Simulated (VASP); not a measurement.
# Si (Imma) in VASP: a series of runs

Si is run at these levels: PBE; tasks: single point.

Program: VASP 6.6.1. These are calculated values, not measurements. Logs are shortened: lines on timing, memory, paths and dates and some standing lists are left out, and cuts for length are marked.

### Step 1. The cell of the first run

It takes space group Imma (No. 74, orthorhombic). The conventional cell has a = 3.796 Å, b = 3.959 Å, c = 5.599 Å, α = 90.00°, β = 90.00°, γ = 90.00°. Si (site symmetry mm2) has 4 Si at 2.36 to 2.42 Å within 3.1 Å.

### Step 2. Single point, PBE

The input, INCAR:

```
SYSTEM = Si
  PREC = Accurate
  ENCUT = 500
  EDIFF = 1E-6
  ISMEAR = 0
  SIGMA = 0.1
  LREAL = .FALSE.
  LASPH = .TRUE.
  NELM = 120
  ALGO = Normal
  ISIF = 2
  LWAVE = .FALSE.
  LCHARG = .FALSE.
  GGA = PE
  NBANDS = 16
  GGA_COMPAT = .FALSE.
```

The input, KPOINTS:

```
Automatic mesh
0
G
  4 4 6
  0 0 0
```

The input, POSCAR:

```
Si
1.0
    3.9588695634      0.0000000000      0.0000000000
    0.0000000000      5.5986870131      0.0000000000
    0.0000000000      0.0000000000      3.7961632104
Si
4
Direct
    0.0000000000      0.0000000000      0.0000000000
    0.5000000000      0.2500000000      0.0000000000
    0.5000000000      0.5000000000      0.4999921000
    0.0000000000      0.7500000000      0.4999921000
```

Potentials or basis: VASP PAW PBE potentials, release 64 (Si).

Run with:

```
$ cat potpaw_PBE.64/Si/POTCAR > POTCAR
$ mpirun -np 1 vasp_std > vasp.out
```

OUTCAR:

```text
SYSTEM = Si
   PREC = Accurate
   ENCUT = 500
   EDIFF = 1E-6
   ISMEAR = 0
   LREAL = .FALSE.
   LASPH = .TRUE.
   NELM = 120
   ISIF = 2
   GGA = PE

 ion  position               nearest neighbor table
   1  0.000  0.000  0.000-   4 2.36   4 2.36   2 2.42   2 2.42
   2  0.500  0.250  0.000-   3 2.36   3 2.36   1 2.42   1 2.42
   3  0.500  0.500  0.500-   2 2.36   2 2.36   4 2.42   4 2.42
   4  0.000  0.750  0.500-   1 2.36   1 2.36   3 2.42   3 2.42

  LATTYP: Found a simple orthorhombic cell.
 ALAT       =     3.7961632104
 B/A-ratio  =     1.0428607370
 C/A-ratio  =     1.4748277940

  Lattice vectors:

 A1 = (   0.0000000000,   0.0000000000,   3.7961632104)
 A2 = (   3.9588695634,   0.0000000000,   0.0000000000)
 A3 = (   0.0000000000,   5.5986870131,   0.0000000000)

Analysis of symmetry for initial positions (statically):
=====================================================================
 Subroutine PRICEL returns:
 Original cell was already a primitive cell.

 Routine SETGRP: Setting up the symmetry group for a
 simple orthorhombic supercell.

 Subroutine GETGRP returns: Found  8 space group operations
 (whereof  2 operations were pure point group operations)
 out of a pool of  8 trial point group operations.

The static configuration has the point symmetry C_1h.
 The point group associated with its full space group is D_2h.

Analysis of symmetry for dynamics (positions and initial velocities):
=====================================================================
 Subroutine PRICEL returns:
 Original cell was already a primitive cell.

 Routine SETGRP: Setting up the symmetry group for a
 simple orthorhombic supercell.

 Subroutine GETGRP returns: Found  8 space group operations
 (whereof  2 operations were pure point group operations)
 out of a pool of  8 trial point group operations.

The dynamic configuration has the point symmetry C_1h.
 The point group associated with its full space group is D_2h.

 Subroutine INISYM returns: Found  8 space group operations
 (whereof  2 operations are pure point group operations),
 and found     1 'primitive' translations

----------------------------------------------------------------------------------------

                                     Primitive cell

  volume of cell :      84.1400

  direct lattice vectors                    reciprocal lattice vectors
     3.958869563  0.000000000  0.000000000     0.252597360  0.000000000  0.000000000
     0.000000000  5.598687013  0.000000000     0.000000000  0.178613307  0.000000000
     0.000000000  0.000000000  3.796163210     0.000000000  0.000000000  0.263423869

  length of vectors
     3.958869563  5.598687013  3.796163210     0.252597360  0.178613307  0.263423869

  position of ions in fractional coordinates (direct lattice)
     0.000000000  0.000000000  0.000000000
     0.500000000  0.250000000  0.000000000
     0.500000000  0.500000000  0.499992100
     0.000000000  0.750000000  0.499992100

  ion indices of the primitive-cell ions
   primitive index   ion index
                 1           1
                 2           2
                 3           3
                 4           4

----------------------------------------------------------------------------------------

 KPOINTS: Automatic mesh

Automatic generation of k-mesh.
 Grid dimensions read from file:
 generate k-points for:    4    4    6

 Generating k-lattice:

  Cartesian coordinates                     Fractional coordinates (reciprocal lattice)
     0.063149340  0.000000000  0.000000000     0.250000000  0.000000000  0.000000000
     0.000000000  0.044653327  0.000000000     0.000000000  0.250000000  0.000000000
     0.000000000  0.000000000  0.043903978     0.000000000  0.000000000  0.166666667

  Length of vectors
     0.063149340  0.044653327  0.043903978

  Shift w.r.t. Gamma in fractional coordinates (k-lattice)
     0.000000000  0.000000000  0.000000000

 Subroutine IBZKPT returns following result:
 ===========================================

 Found     36 irreducible k-points:

 Following reciprocal coordinates:
            Coordinates               Weight
  0.000000  0.000000  0.000000      1.000000
  0.250000  0.000000  0.000000      2.000000
  0.500000  0.000000  0.000000      1.000000
  0.000000  0.250000  0.000000      2.000000
  0.250000  0.250000  0.000000      4.000000
  0.500000  0.250000  0.000000      2.000000
[... 16 lines left out ...]
  0.250000  0.250000  0.333333      8.000000
  0.500000  0.250000  0.333333      4.000000
 [... further k-points ...]
   k-points           NKPTS =     36   k-points in BZ     NKDIM =     36   number of bands    NBANDS=     16
   number of dos      NEDOS =    301   number of ions     NIONS =      4
   total plane-waves  NPLWV =  35280
   dimension x,y,z NGX =    30 NGY =   42 NGZ =   28
   dimension x,y,z NGXF=    60 NGYF=   84 NGZF=   56
   ions per type =               4
   NGX,Y,Z   is equivalent  to a cutoff of  12.60, 12.47, 12.26 a.u.
   NGXF,Y,Z  is equivalent  to a cutoff of  25.20, 24.94, 24.52 a.u.
 SYSTEM =  Si
   PREC   = accura    normal or accurate (medium, high low for compatibility)
   ISTART =      0    job   : 0-new  1-cont  2-samecut
   ICHARG =      2    charge: 1-file 2-atom 10-const
   ISPIN  =      1    spin polarized calculation?
   LNONCOLLINEAR =      F non collinear calculations
   LSORBIT =      F    spin-orbit coupling
   LASPH  =      T    aspherical Exc in radial PAW
   ENCUT  =  500.0 eV  36.75 Ry    6.06 a.u.   7.22 10.21  6.92*2*pi/ulx,y,z
   NELM   =    120;   NELMIN=  2; NELMDL= -5     # of ELM steps
   EDIFF  = 0.1E-05   stopping-criterion for ELM
   LREAL  =      F    real-space projection
   EDIFFG = 0.1E-04   stopping-criterion for IOM
   NSW    =      0    number of steps for IOM
   IBRION =     -1    ionic relax: 0-MD 1-quasi-New 2-CG
   NFREE  =      0    steps in history (QN), initial steepest desc. (CG)
   ISIF   =      2    stress and relaxation
   ISYM   =      2    0-nonsym 1-usesym 2-fastsym
   POTIM  = 0.5000    time-step for ionic-motion
   TEBEG  =    0.0;   TEEND  =   0.0 temperature during run
   PSTRESS=    0.0 pullay stress
   NELECT =      16.0000    total number of electrons
   NUPDOWN=      -1.0000    fix difference up-down
   EMIN   =  10.00;   EMAX   =-10.00  energy-range for DOS
   EFERMI =   0.00;   METHOD = LEGACY
   ISMEAR =     0;   SIGMA  =   0.10  broadening in eV -4-tet -1-fermi 0-gaus
   EFERMI_NEDOS =   21; number of points for ismear=-14 and -15
   IALGO  =     38    algorithm
   IMIX   =      4    mixing-type and parameters
     AMIX     =   0.40;   BMIX     =  1.00
     AMIX_MAG =   1.60;   BMIX_MAG =  1.00
  volume/ion in A,a.u.               =      21.03       141.95
  Fermi-wavevector in a.u.,A,eV,Ry     =   0.941414  1.779015 12.058308  0.886261
  Thomas-Fermi vector in A             =   2.068923
   LORBIT       =      0    0 simple, 1 ext, 2 COOP (PROOUT), +10 PAW based schemes
   GGA     = PE    functional components
   LHFCALC =     F    Hartree Fock is set to
   AEXX    =    0.0000 exact exchange contribution
   IVDW    =     0    specifies the selected vdW correction
   LEPSILON=     F    determine dielectric tensor
   LRPA    =     F    only Hartree local field effects (RPA)
 non-spin polarized calculation
 Gauss-broadening in eV      SIGMA  =   0.10
  energy-cutoff  :      500.00
  volume of cell :       84.14
 maximum number of plane-waves:      2186
 NGX is ok and might be reduce to    30

 number of electron      16.0000002 magnetization

 Free energy of the ion-electron system (eV)
  ---------------------------------------------------
  ext. energy  EPLUGINS =         0.00000000
  ---------------------------------------------------
  free energy    TOTEN  =       -21.56507564 eV

  energy without entropy =      -21.56507533  energy(sigma->0) =      -21.56507549

 E-fermi :   5.7410     XC(G=0):  -9.2119

 val. band max:        5.4536850552   @ k =   0.0000   0.0000   0.0000
 cond. band min:       6.0291592464   @ k =   0.0000   0.0000   0.0000
 fundamental gap:      0.5754741912
 Fermi energy:         5.7410012785

 k-point     1 :       0.0000    0.0000    0.0000
  band No.  band energies     occupation
      1      -6.2848      2.00000
      2      -2.5647      2.00000
      3      -2.2267      2.00000
      4       2.5175      2.00000
      5       2.9458      2.00000
      6       5.2346      2.00000
[... 8 lines left out ...]
     15      12.8512      0.00000
     16      13.1337      0.00000

 k-point     2 :       0.2500    0.0000    0.0000
  band No.  band energies     occupation
      1      -5.7915      2.00000
      2      -2.9598      2.00000
      3      -1.6696      2.00000
      4       1.2390      2.00000
      5       2.6484      2.00000
      6       3.3256      2.00000
[... 8 lines left out ...]
     15      12.0262      0.00000
     16      12.7059      0.00000

 k-point     3 :       0.5000    0.0000    0.0000
  band No.  band energies     occupation
      1      -4.4371      2.00000
      2      -4.4371      2.00000
      3      -0.0172      2.00000
      4      -0.0172      2.00000
      5       1.6737      2.00000
      6       1.6737      2.00000
[... 8 lines left out ...]
     15      11.4952      0.00000
     16      11.4952      0.00000

 k-point     4 :       0.0000    0.2500    0.0000
  band No.  band energies     occupation
      1      -6.0298      2.00000
      2      -4.0482      2.00000
      3      -0.4259      2.00000
      4       2.7539      2.00000
      5       3.1695      2.00000
      6       3.8526      2.00000
[... 8 lines left out ...]
     15      11.5623      0.00000
     16      13.1334      0.00000
[... 324 lines left out ...]
 k-point    22 :       0.0000    0.2500    0.3333
  band No.  band energies     occupation
      1      -5.0823      2.00000
      2      -3.5252      2.00000
      3      -1.2541      2.00000
      4       0.6229      2.00000
      5       1.9816      2.00000
      6       3.4723      2.00000
[... 8 lines left out ...]
     15      12.0856      0.00000
     16      12.1268      0.00000

 k-point    23 :       0.2500    0.2500    0.3333
  band No.  band energies     occupation
      1      -4.5970      2.00000
      2      -3.1186      2.00000
      3      -1.3490      2.00000
      4       0.4613      2.00000
      5       1.3226      2.00000
      6       2.6418      2.00000
[... 8 lines left out ...]
     15      11.2449      0.00000
     16      12.2819      0.00000

 k-point    24 :       0.5000    0.2500    0.3333
  band No.  band energies     occupation
      1      -3.3439      2.00000
      2      -3.3439      2.00000
      3      -1.0718      2.00000
      4      -1.0718      2.00000
      5       1.6670      2.00000
      6       1.6671      2.00000
[... 8 lines left out ...]
     15      13.1827      0.00000
     16      13.1827      0.00000

 [... further k-points ...]

------------------------ aborting loop because EDIFF is reached ----------------------------------------

  FORCE on cell =-STRESS in cart. coord.  units (eV):
  Direction    XX          YY          ZZ          XY          YZ          ZX
  --------------------------------------------------------------------------------------
  -------------------------------------------------------------------------------------
  Total       -2.4939779     -2.1663263      1.2291278      0.0000000      0.0000000      0.0000000
  in kB      -47.4898635    -41.2507834     23.4048227      0.0000000      0.0000000      0.0000000
  external PRESSURE =     -21.7786081 kB  Pullay stress =       0.0000000 kB

 VOLUME and BASIS-vectors are now :
 -----------------------------------------------------------------------------
  energy-cutoff  :      500.00
  volume of cell :       84.14
      direct lattice vectors                 reciprocal lattice vectors
     3.958869563  0.000000000  0.000000000     0.252597360  0.000000000  0.000000000
     0.000000000  5.598687013  0.000000000     0.000000000  0.178613307  0.000000000
     0.000000000  0.000000000  3.796163210     0.000000000  0.000000000  0.263423869

 POSITION                                       TOTAL-FORCE (eV/Angst)
 -----------------------------------------------------------------------------------
      0.00000      0.00000      0.00000         0.000000      0.335514     -0.000312
      1.97943      1.39967      0.00000         0.000000     -0.335514     -0.000312
      1.97943      2.79934      1.89805        -0.000000      0.335514      0.000312
      0.00000      4.19902      1.89805        -0.000000     -0.335514      0.000312
 -----------------------------------------------------------------------------------
    total drift:                                0.000000     -0.000000     -0.000000

  FREE ENERGIE OF THE ION-ELECTRON SYSTEM (eV)
  ---------------------------------------------------
  free  energy   TOTEN  =       -21.5650756405 eV

  energy  without entropy=      -21.5650753327  energy(sigma->0) =      -21.56507549
```

It took 54 s on 1 thread of Intel Xeon (Emerald Rapids), shared host; peak memory 0.18 GiB.

What came out:

```
Free energy            : -21.5651 eV
Pressure               : -2.2 GPa
Largest force          : 0.336 eV/Å
Band gap on the k mesh : 0.58 eV
```

Forces in eV/Å, atoms in the order of the input:
```
Si   0.000  0.336  0.000
Si   0.000 -0.336  0.000
Si   0.000  0.336  0.000
Si   0.000 -0.336  0.000
```

Stress tensor (GPa, compression positive):
```
-4.75  0.00  0.00
 0.00 -4.13  0.00
 0.00  0.00  2.34
```

Levels at points of the mesh, in eV from the valence-band top:
| k point | band 4 | band 5 | band 6 | band 7 | band 8 | band 9 | band 10 | band 11 | band 12 | band 13 |
| --- | --- | --- | --- | --- | --- | --- | --- | --- | --- | --- |
| (0.00, 0.00, 0.00) | -2.94 | -2.51 | -0.22 | -0.11 | 0.00 | 0.58 | 1.04 | 2.11 | 2.16 | 2.73 |
| (0.50, 0.00, 0.00) | -5.47 | -3.78 | -3.78 | -1.17 | -1.17 | 2.59 | 2.59 | 4.79 | 4.79 | 4.89 |
| (0.00, 0.50, 0.00) | -3.74 | -2.01 | -2.01 | -1.64 | -1.64 | 1.17 | 1.17 | 3.03 | 3.03 | 5.37 |
| (0.50, 0.50, 0.00) | -6.82 | -1.26 | -1.26 | -1.07 | -1.07 | 1.39 | 1.39 | 3.13 | 3.13 | 3.57 |
| (0.00, 0.00, 0.50) | -5.62 | -3.71 | -3.71 | -1.36 | -1.36 | 2.28 | 2.28 | 4.38 | 4.38 | 4.68 |
| (0.50, 0.00, 0.50) | -7.73 | -2.88 | -2.88 | -2.88 | -2.88 | 0.64 | 0.64 | 0.64 | 0.64 | 9.45 |
| (0.00, 0.50, 0.50) | -6.89 | -1.46 | -1.46 | -1.24 | -1.24 | 1.07 | 1.07 | 3.09 | 3.09 | 3.28 |
| (0.50, 0.50, 0.50) | -7.60 | -3.75 | -3.75 | -3.75 | -3.75 | 4.01 | 4.01 | 4.01 | 4.01 | 4.53 |

Caveat: the stress differs along the axes, from -5 to 2 GPa. A k mesh can miss the band edges.

### Step 3. Single point, PBE

The input, INCAR:

```
SYSTEM = Si
PREC = Accurate
ENCUT = 500
EDIFF = 1E-6
ISMEAR = 0
SIGMA = 0.02
LREAL = .False.
LASPH = .True.
NELM = 120
ALGO = Normal
ISIF = 2
LWAVE = .False.
LCHARG = .True.
GGA = PE
LELF = .True.
LVHAR = .True.
NBANDS = 16
GGA_COMPAT = .False.
```

The input, KPOINTS:

```
regular mesh
0
Gamma
  10 6 10
  0 0 0
```

POSCAR is that of step 2.

Potentials or basis: VASP PAW PBE potentials, release 64 (Si).

Run with:

```
$ cat potpaw_PBE.64/Si/POTCAR > POTCAR
$ mpirun -np 1 vasp_std > vasp.out
```

Wall time 3.4 min (1 thread of Intel Xeon (Emerald Rapids), shared host); peak memory 0.26 GiB.

Results (log left out):

| Property | Result |
| --- | --- |
| Free energy | -21.6310 eV |
| Pressure | -2.2 GPa |
| Largest force | 0.325 eV/Å |
| Band gap on the k mesh | 0.50 eV |

Forces on the atoms (eV/Å):
```
Si   0.000  0.325  0.000
Si   0.000 -0.325  0.000
Si   0.000  0.325  0.000
Si   0.000 -0.325  0.000
```

Stress tensor (GPa, compression positive):
```
-5.41  0.00  0.00
 0.00 -3.67  0.00
 0.00  0.00  2.34
```

Levels at points of the mesh, in eV from the valence-band top:
| k point | band 5 | band 6 | band 7 | band 8 | band 9 | band 10 | band 11 | band 12 |
| --- | --- | --- | --- | --- | --- | --- | --- | --- |
| (0.00, 0.00, 0.00) | -2.51 | -0.22 | -0.11 | 0.00 | 0.58 | 1.04 | 2.11 | 2.16 |
| (0.50, 0.00, 0.00) | -3.78 | -3.78 | -1.17 | -1.17 | 2.59 | 2.59 | 4.80 | 4.80 |
| (0.00, 0.50, 0.00) | -2.01 | -2.01 | -1.63 | -1.63 | 1.18 | 1.18 | 3.04 | 3.04 |
| (0.50, 0.50, 0.00) | -1.26 | -1.26 | -1.07 | -1.07 | 1.39 | 1.39 | 3.13 | 3.13 |
| (0.00, 0.00, 0.50) | -3.70 | -3.70 | -1.36 | -1.36 | 2.28 | 2.28 | 4.38 | 4.38 |
| (0.50, 0.00, 0.50) | -2.87 | -2.87 | -2.87 | -2.87 | 0.64 | 0.64 | 0.64 | 0.64 |
| (0.00, 0.50, 0.50) | -1.46 | -1.46 | -1.24 | -1.24 | 1.08 | 1.08 | 3.09 | 3.09 |
| (0.50, 0.50, 0.50) | -3.74 | -3.74 | -3.74 | -3.74 | 4.01 | 4.01 | 4.01 | 4.01 |

Caveat: the stress differs along the axes, from -5 to 2 GPa.

### Step 4. Single point, PBE

This run uses another cell than the first one, of 21.21 Å³/atom.

The input, INCAR:

```
ALGO = Normal ; EDIFF = 1E-6
ENCUT = 500 ; GGA = PE
GGA_COMPAT = False ; ISIF = 2
ISMEAR = 0 ; LASPH = True
LCHARG = True ; LELF = True
LREAL = False ; LVHAR = True
LWAVE = False ; NBANDS = 16
NELM = 120 ; PREC = Accurate
SIGMA = 0.02
```

The input, KPOINTS:

```
k-points
0
Gamma
  10 6 10
```

The input, POSCAR:

```
Si
1.0
    3.9588695634      0.0000000000      0.0000000000
    0.0000000000      5.5986870131      0.0000000000
    0.0000000000      0.0000000000      3.8286384418
Si
4
Direct
    0.0000000000      0.0018438510      0.0000000000
    0.5000000000      0.2481561490      0.0000000000
    0.5000000000      0.5018438510      0.5000000000
    0.0000000000      0.7481561490      0.5000000000
```

Run with:

```
$ cat potpaw_PBE.64/Si/POTCAR > POTCAR
$ mpirun -np 1 vasp_std > vasp.out
```

Wall time 3.8 min (1 thread of Intel Xeon (Emerald Rapids), shared host); peak memory 0.26 GiB.

It converged, with:

```yaml
Free_energy: -21.6427 eV
Pressure: -3.0 GPa
Band_gap_on_the_k_mesh: 0.45 eV
```

Forces on the atoms (eV/Å):
```
Si   0.000 -0.002  0.000
Si   0.000  0.002  0.000
Si   0.000 -0.002  0.000
Si   0.000  0.002  0.000
```

Stress tensor (GPa, compression positive):
```
-4.89  0.00  0.00
 0.00 -4.17  0.00
 0.00  0.00 -0.04
```

Levels at points of the mesh, in eV from the valence-band top:
| k point | band 6 | band 7 | band 8 | band 9 | band 10 | band 11 |
| --- | --- | --- | --- | --- | --- | --- |
| (0.00, 0.00, 0.00) | -0.27 | -0.27 | 0.00 | 0.49 | 0.96 | 2.13 |
| (0.50, 0.00, 0.00) | -3.79 | -1.22 | -1.22 | 2.51 | 2.51 | 4.60 |
| (0.00, 0.50, 0.00) | -2.08 | -1.70 | -1.70 | 1.08 | 1.08 | 2.96 |
| (0.50, 0.50, 0.00) | -1.36 | -1.11 | -1.11 | 1.29 | 1.29 | 3.15 |
| (0.00, 0.00, 0.50) | -3.74 | -1.48 | -1.48 | 2.15 | 2.15 | 4.39 |
| (0.50, 0.00, 0.50) | -2.92 | -2.92 | -2.92 | 0.60 | 0.60 | 0.60 |
| (0.00, 0.50, 0.50) | -1.44 | -1.37 | -1.37 | 0.99 | 0.99 | 3.10 |
| (0.50, 0.50, 0.50) | -3.79 | -3.79 | -3.79 | 3.97 | 3.97 | 3.97 |

Caveat: the cell stands under tension. A k mesh can miss the band edges.

### Step 5. The runs side by side

| cell | k mesh | smearing | gap on the mesh (eV) | pressure (GPa) | largest force (eV/Å) |
| --- | --- | --- | --- | --- | --- |
| a = 3.959, b = 5.599, c = 3.796 Å, 4 atoms, atomic positions A | 4 × 4 × 6 | gaussian 0.1 eV | 0.58 | -2.2 | 0.34 |
| a = 3.959, b = 5.599, c = 3.796 Å, 4 atoms, atomic positions A | 10 × 6 × 10 | gaussian 0.02 eV | 0.50 | -2.2 | 0.33 |
| a = 3.959, b = 5.599, c = 3.829 Å, 4 atoms, atomic positions B | 10 × 6 × 10 | gaussian 0.02 eV | 0.45 | -3.0 | - |

Alike in all rows: task single point; level PBE; potentials or basis VASP PAW PBE potentials, release 64 (Si); no spin polarisation; cutoff (eV) 500.

Caveats: the stress differs along the axes, from -5 to 2 GPa (at least some runs); the cell stands under tension (at least some runs).

Total energies depend on the potentials used, so only differences within one code and one set of settings carry meaning.
